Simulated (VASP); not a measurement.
# K3Zn4CdF12 (a cell with a defect) in VASP: single point with PBEsol

Aim: the single point of K3Zn4CdF12 (a cell with a defect) with PBEsol.

All numbers are computed with VASP 6.6.1; they aren't measurements. Logs are shortened: lines on timing, memory, paths and dates and some standing lists are left out, and cuts for length are marked.

### 1 The cell of the first run

The cell holds a defect, 40 atoms: a = 8.105 Å, b = 8.105 Å, c = 8.105 Å, α = 90.00°, β = 90.00°, γ = 90.00°.

### 2 Single point, PBEsol

Contents of INCAR:

```
SYSTEM = K3Zn4CdF12
PREC = Accurate ; ENCUT = 520
EDIFF = 1E-7 ; ISMEAR = -1
SIGMA = 0.05 ; LREAL = Auto
LASPH = .TRUE. ; NELM = 60
ALGO = Normal ; ISIF = 2
LWAVE = .FALSE. ; LCHARG = .TRUE.
GGA = PS ; LELF = .TRUE.
LVHAR = .TRUE. ; ISYM = 0
NBANDS = 197
```

Contents of KPOINTS:

```
Automatic mesh
0
Gamma
  1 1 1
  0.25 0.25 0.25
```

Contents of POSCAR:

```
K3Zn4CdF12
1.0
    8.1045260000      0.0000000000      0.0000000000
    0.0000000000      8.1045260000      0.0000000000
    0.0000000000      0.0000000000      8.1045260000
K Cd Zn F
6 2 8 24
Direct
    0.9946930000      0.0042480000      0.9979580000
    0.9968200000      0.0045580000      0.4996740000
    0.9965480000      0.4906150000      0.0088500000
    0.5024450000      0.0066780000      0.9982370000
    0.5057590000      0.9972280000      0.4965150000
    0.4977810000      0.4937190000      0.0081750000
    0.0349960000      0.5359140000      0.5287410000
    0.5078260000      0.4940420000      0.5008430000
    0.2452070000      0.2517240000      0.2515300000
    0.2487140000      0.2535070000      0.7487100000
    0.2533550000      0.7482710000      0.2518770000
    0.2580200000      0.7567190000      0.7585980000
    0.7474960000      0.2465420000      0.2493910000
    0.7515420000      0.2502080000      0.7428620000
    0.7472880000      0.7429030000      0.2523030000
    0.7502820000      0.7480860000      0.7490550000
    0.2568010000      0.2371410000      0.9990490000
    0.1891320000      0.2965350000      0.4996810000
    0.2242240000      0.7701170000      0.0043750000
    0.2514370000      0.7321530000      0.5052260000
    0.7385590000      0.2655550000      0.9935390000
    0.7582920000      0.2211420000      0.4966230000
    0.7757460000      0.7299940000      0.9977550000
    0.7419220000      0.7724540000      0.5013780000
    0.9960900000      0.2479890000      0.2304240000
    0.0003780000      0.2283240000      0.7655270000
    0.0000800000      0.7081240000      0.2989420000
    0.0050840000      0.7623820000      0.7249080000
    0.4946720000      0.2264750000      0.2519090000
    0.4983130000      0.2553680000      0.7496260000
    0.4990160000      0.7662840000      0.2267780000
    0.5026400000      0.7420400000      0.7851050000
    0.2354310000      0.9984680000      0.2744400000
    0.2650140000      0.0036650000      0.7265870000
    0.2509790000      0.5002160000      0.2247830000
    0.2155390000      0.5053010000      0.7639880000
    0.7630890000      0.9920150000      0.2314970000
    0.7410930000      0.9974780000      0.7644310000
    0.7417950000      0.4952860000      0.2498460000
    0.8144100000      0.4994770000      0.7058710000
```

Potentials or basis: VASP PAW PBE potentials, release 64 (K_sv, Cd, Zn, F).

Started as:

```sh
> cat potpaw_PBE.64/K_sv/POTCAR potpaw_PBE.64/Cd/POTCAR potpaw_PBE.64/Zn/POTCAR potpaw_PBE.64/F/POTCAR > POTCAR
> mpirun -np 1 vasp_std > vasp.out
```

OUTCAR:

```text
SYSTEM = K3Zn4CdF12
   PREC = Accurate
   ENCUT = 520
   EDIFF = 1E-7
   ISMEAR = -1
   LREAL = Auto
   LASPH = .TRUE.
   NELM = 60
   ISIF = 2
   GGA = PS
   ISYM = 0

 ion  position               nearest neighbor table
   1  0.995  0.004  0.998-  26 2.62  19 2.66  37 2.67  25 2.73  38 2.79  17 2.84  23 2.84
   2  0.997  0.005  0.500-  22 2.61  33 2.66  28 2.68  24 2.79  26 2.82  18 2.83  34 2.85
   3  0.997  0.491  0.009-  23 2.64  25 2.66  36 2.67  35 2.71  21 2.78  39 2.84   9 3.42
   4  0.502  0.007  0.998-  31 2.69  38 2.71  29 2.72  17 2.73  32 2.75  37 2.84  21 2.84  30 2.85

   5  0.506  0.997  0.497-  24 2.64  34 2.70  29 2.72  22 2.74  33 2.84
   6  0.498  0.494  0.008-  35 2.66  21 2.69  32 2.71  39 2.78  31 2.83  30 2.85  17 2.85
   7  0.035  0.536  0.529-  40 2.31  18 2.32  27 2.34  20 2.38  36 2.42  28 2.44  12 3.15  11 3.34
                            10 3.38  16 3.39
   8  0.508  0.494  0.501-  39 2.78  30 2.80  20 2.84  14 3.41
   9  0.245  0.252  0.252-  35 2.03  25 2.03  29 2.03  17 2.05  33 2.06  18 2.09   3 3.42
  10  0.249  0.254  0.749-  30 2.02  26 2.03  17 2.03  34 2.04  36 2.06  18 2.10   7 3.38
  11  0.253  0.748  0.252-  31 2.01  35 2.02  19 2.03  33 2.04  20 2.06  27 2.11   7 3.34
  12  0.258  0.757  0.759-  32 2.00  19 2.01  34 2.02  20 2.06  36 2.07  28 2.07   7 3.15
  13  0.747  0.247  0.249-  22 2.02  39 2.02  25 2.02  29 2.06  37 2.07  21 2.08
  14  0.752  0.250  0.743-  22 2.01  26 2.03  21 2.04  30 2.05  38 2.06  40 2.10   8 3.41
  15  0.747  0.743  0.252-  39 2.01  37 2.03  31 2.03  24 2.03  23 2.08  27 2.10
  16  0.750  0.748  0.749-  24 2.02  38 2.03  32 2.03  23 2.03  28 2.08  40 2.11   7 3.39
  17  0.257  0.237  0.999-  10 2.03   9 2.05   4 2.73   1 2.84   6 2.85
  18  0.189  0.297  0.500-   9 2.09  10 2.10   7 2.32   2 2.83
  19  0.224  0.770  0.004-  12 2.01  11 2.03   1 2.66
  20  0.251  0.732  0.505-  11 2.06  12 2.06   7 2.38   8 2.84
  21  0.739  0.266  0.994-  14 2.04  13 2.08   6 2.69   3 2.78   4 2.84
  22  0.758  0.221  0.497-  14 2.01  13 2.02   2 2.61   5 2.74
  23  0.776  0.730  0.998-  16 2.03  15 2.08   3 2.64   1 2.84
  24  0.742  0.772  0.501-  16 2.02  15 2.03   5 2.64   2 2.79
  25  0.996  0.248  0.230-  13 2.02   9 2.03   3 2.66   1 2.73
  26  0.000  0.228  0.766-  10 2.03  14 2.03   1 2.62   2 2.82
  27  0.000  0.708  0.299-  15 2.10  11 2.11   7 2.34
  28  0.005  0.762  0.725-  12 2.07  16 2.08   7 2.44   2 2.68
  29  0.495  0.226  0.252-   9 2.03  13 2.06   5 2.72   4 2.72
  30  0.498  0.255  0.750-  10 2.02  14 2.05   8 2.80   6 2.85   4 2.85
  31  0.499  0.766  0.227-  11 2.01  15 2.03   4 2.69   6 2.83
  32  0.503  0.742  0.785-  12 2.00  16 2.03   6 2.71   4 2.75
  33  0.235  0.998  0.274-  11 2.04   9 2.06   2 2.66   5 2.84
  34  0.265  0.004  0.727-  12 2.02  10 2.04   5 2.70   2 2.85
  35  0.251  0.500  0.225-  11 2.02   9 2.03   6 2.66   3 2.71
  36  0.216  0.505  0.764-  10 2.06  12 2.07   7 2.42   3 2.67
  37  0.763  0.992  0.231-  15 2.03  13 2.07   1 2.67   4 2.84
  38  0.741  0.997  0.764-  16 2.03  14 2.06   4 2.71   1 2.79
  39  0.742  0.495  0.250-  15 2.01  13 2.02   8 2.78   6 2.78   3 2.84
  40  0.814  0.499  0.706-  14 2.10  16 2.11   7 2.31

IMPORTANT INFORMATION: All symmetrisations will be switched off!
NOSYMM: (Re-)initialisation of all symmetry stuff for point group C_1.
[... 166 lines left out ...]
   EFERMI_NEDOS =   21; number of points for ismear=-14 and -15
   IALGO  =     38    algorithm
   IMIX   =      4    mixing-type and parameters
     AMIX     =   0.40;   BMIX     =  1.00
     AMIX_MAG =   1.60;   BMIX_MAG =  1.00
  volume/ion in A,a.u.               =      13.31        89.81
  Fermi-wavevector in a.u.,A,eV,Ry     =   1.412611  2.669448 27.150015  1.995470
  Thomas-Fermi vector in A             =   2.534342
   LORBIT       =      0    0 simple, 1 ext, 2 COOP (PROOUT), +10 PAW based schemes
   GGA     = PS    functional components
   LHFCALC =     F    Hartree Fock is set to
   AEXX    =    0.0000 exact exchange contribution
   IVDW    =     0    specifies the selected vdW correction
   LEPSILON=     F    determine dielectric tensor
   LRPA    =     F    only Hartree local field effects (RPA)
 non-spin polarized calculation
  energy-cutoff  :      520.00
  volume of cell :      532.33
 maximum number of plane-waves:     14330
   NGX = 31   NGY = 31   NGZ = 31

 number of electron     341.9999990 magnetization

 Free energy of the ion-electron system (eV)
  ---------------------------------------------------
  ext. energy  EPLUGINS =         0.00000000
  ---------------------------------------------------
  free energy    TOTEN  =      -163.13473857 eV

  energy without entropy =     -163.13473171  energy(sigma->0) =     -163.13473514

 E-fermi :   2.0938     XC(G=0): -10.2775

 val. band max:        1.4505656233   @ k =  -0.2500   0.2500   0.2500
 cond. band min:       2.7286429773   @ k =   0.2500   0.2500   0.2500
 fundamental gap:      1.2780773539
 Fermi energy:         2.0937915201

 k-point     1 :       0.2500    0.2500    0.2500
  band No.  band energies     occupation
      1     -27.7107      2.00000
      2     -27.6987      2.00000
      3     -27.5467      2.00000
      4     -27.5196      2.00000
      5     -27.4724      2.00000
      6     -27.4627      2.00000
[... 733 lines left out ...]
    182       7.1507      0.00000
    183       7.4266      0.00000
 [bands above 183 left out]

------------------------ aborting loop because EDIFF is reached ----------------------------------------

  FORCE on cell =-STRESS in cart. coord.  units (eV):
  Direction    XX          YY          ZZ          XY          YZ          ZX
  --------------------------------------------------------------------------------------
  -------------------------------------------------------------------------------------
  Total        1.1648739      1.0279573      0.6882761      0.1989117      0.3801619      0.1842936
  in kB        3.5059575      3.0938754      2.0715261      0.5986709      1.1441852      0.5546743
  external PRESSURE =       2.8904530 kB  Pullay stress =       0.0000000 kB

 VOLUME and BASIS-vectors are now :
 -----------------------------------------------------------------------------
  energy-cutoff  :      520.00
  volume of cell :      532.33
      direct lattice vectors                 reciprocal lattice vectors
     8.104526000  0.000000000  0.000000000     0.123387845  0.000000000  0.000000000
     0.000000000  8.104526000  0.000000000     0.000000000  0.123387845  0.000000000
     0.000000000  0.000000000  8.104526000     0.000000000  0.000000000  0.123387845

 POSITION                                       TOTAL-FORCE (eV/Angst)
 -----------------------------------------------------------------------------------
      8.06152      0.03443      8.08798        -0.000567     -0.005810     -0.007458
      8.07875      0.03694      4.04962        -0.005426      0.009694      0.004238
      8.07655      3.97620      0.07173         0.007007      0.003565     -0.012613
      4.07208      0.05412      8.09024        -0.002176     -0.000248      0.004891
      4.09894      8.08206      4.02402        -0.003004      0.000386      0.004010
      4.03428      4.00136      0.06625         0.003207     -0.003228     -0.004778
[... 32 lines left out ...]
      6.01190      4.01406      2.02488         0.012095     -0.001161     -0.002334
      6.60041      4.04802      5.72075        -0.032634     -0.008293      0.018076
 -----------------------------------------------------------------------------------
    total drift:                                0.001751      0.018124      0.001243

  FREE ENERGIE OF THE ION-ELECTRON SYSTEM (eV)
  ---------------------------------------------------
  free  energy   TOTEN  =      -163.1347385733 eV

  energy  without entropy=     -163.1347317067  energy(sigma->0) =     -163.13473514
```

stdout:

```text
POSCAR found type information on POSCAR K CdZnF
 POSCAR found :  4 types and      40 ions
 scaLAPACK will be used
 -----------------------------------------------------------------------------
|                                                                             |
|                                                                             |
|     You enforced a specific xc type in the INCAR file but a different       |
|     I HOPE YOU KNOW WHAT YOU ARE DOING!                                     |
|                                                                             |
 -----------------------------------------------------------------------------

 LDA part: xc-table for (Slater+PW92), standard interpolation
 POSCAR, INCAR and KPOINTS ok, starting setup
 FFT: planning ... GRIDC
 FFT: planning ... GRID_SOFT
 FFT: planning ... GRID
 WAVECAR not read
 entering main loop
```

Run time: 22 min. Hardware: 1 thread of Intel Xeon Platinum 8259CL at 2.50GHz (Skylake/Cascade Lake), shared host; peak memory 0.66 GiB.

Results:

| Property | Result |
| --- | --- |
| Free energy | -163.1347 eV |
| Pressure | 0.3 GPa |
| Largest force | 0.065 eV/Å |
| Band gap on the k mesh | 1.28 eV |

Forces in eV/Å, atoms in the order of the input:
```
K   -0.001 -0.006 -0.007
K   -0.005  0.010  0.004
K    0.007  0.004 -0.013
K   -0.002  0.000  0.005
K   -0.003  0.000  0.004
K    0.003 -0.003 -0.005
Cd  -0.037 -0.043 -0.032
Cd   0.010  0.002  0.011
Zn   0.015 -0.015  0.014
Zn   0.015  0.008 -0.010
Zn  -0.017  0.017  0.001
Zn  -0.004 -0.004  0.002
Zn  -0.016 -0.003  0.000
Zn  -0.018  0.023 -0.010
Zn   0.009 -0.006 -0.010
Zn   0.003 -0.035 -0.003
F   -0.005 -0.006  0.006
F    0.011 -0.022 -0.007
F   -0.012  0.004  0.012
F    0.017  0.024 -0.009
F   -0.001  0.000  0.011
F    0.002 -0.001  0.001
F    0.003  0.001  0.024
F    0.000  0.002 -0.011
F   -0.003 -0.005  0.004
F    0.003 -0.003  0.000
F   -0.001  0.012 -0.017
F    0.008  0.023  0.011
F    0.001 -0.001  0.002
F    0.009 -0.002  0.001
F    0.010  0.006 -0.010
F    0.009 -0.004  0.005
F    0.001 -0.004  0.003
F    0.002  0.008 -0.011
F   -0.001  0.004  0.002
F    0.007  0.000  0.018
F    0.002  0.009 -0.002
F   -0.001  0.015  0.003
F    0.012 -0.001 -0.002
F   -0.033 -0.008  0.018
```

Levels at points of the mesh, in eV from the valence-band top:
```tsv
k point	band 169	band 170	band 171	band 172	band 173	band 174
(0.25, 0.25, 0.25)	-2.77	-2.75	-0.01	1.28	2.52	3.15
```

Caveat: the PAW data sets were made with another functional, which shifts forces and pressure a little.
